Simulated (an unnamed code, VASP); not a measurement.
## One calculation of Sr2CaZnC6N6, two programs

```
CELL_PARAMETERS angstrom
0.00000 5.84145 5.84145
5.84145 0.00000 5.84145
5.84145 5.84145 0.00000
ATOMIC_POSITIONS crystal
Sr 0.25000 0.25000 0.25000
Sr 0.75000 0.75000 0.75000
Ca 0.00000 0.00000 0.00000
Zn 0.50000 0.50000 0.50000
C 0.78268 0.21732 0.21732
C 0.21732 0.78268 0.21732
C 0.21732 0.21732 0.78268
C 0.21732 0.78268 0.78268
C 0.78268 0.21732 0.78268
C 0.78268 0.78268 0.21732
N 0.68233 0.31767 0.31767
N 0.31767 0.68233 0.31767
N 0.31767 0.31767 0.68233
N 0.31767 0.68233 0.68233
N 0.68233 0.31767 0.68233
N 0.68233 0.68233 0.31767
```

Alike in both runs: task single point; functional PBE; k mesh 4 × 4 × 4; occupations gaussian, width 0.1 eV; collinear spin.

|  | VASP | unnamed code |
| --- | --- | --- |
| version | VASP 6.6.1 | unnamed code |
| potentials or method | VASP PAW PBE potentials, release 64 (Sr_sv, Ca_sv, Zn, C, N) | scalar-relativistic, plane waves, PAW |
| plane-wave cutoff (eV) | 520 | 420 |
| valence electrons in the cell | 96 | 96 |

|  | VASP | unnamed code | unnamed code less VASP |
| --- | --- | --- | --- |
| gap on the k mesh at the Fermi level (eV) | none | none | - |
| pressure (GPa) | 0.4 | 0.0 | -0.35 |
| rms of the force components (eV/Å) | 0.179 | 0.014 | -0.1654 |
| net moment per atom (μB) | 0.10 | 0.10 | -0.001 |
| size of the moment on the site where the two differ most (μB) | 0.09 | 0.30 | +0.215 |

Site moments also hang on the region over which each program counts them. Atom by atom the forces differ by 0.191 eV/Å (rms over components). A gap of «none» marks a metal or a gap that the smearing closes. One of these differences is far larger than is usual between the two programs; its cause wasn't traced.

Noted on VASP's run: the standard files for N, O and F lose accuracy on very short bonds.

How long it took:

- unnamed code: 123 s of wall time on 1 thread of an Arm Neoverse N1, started by `dft run input.yaml --threads 1 --pin off --max-ram 2560MiB --backend cpu --events-out ev --progress --plain --runs-dir out`.

Each time is that of a single run on a host shared with other jobs, which can slow it. A time includes anything else that the run computed. The unnamed code was a development build. These times show the scale of the cost.
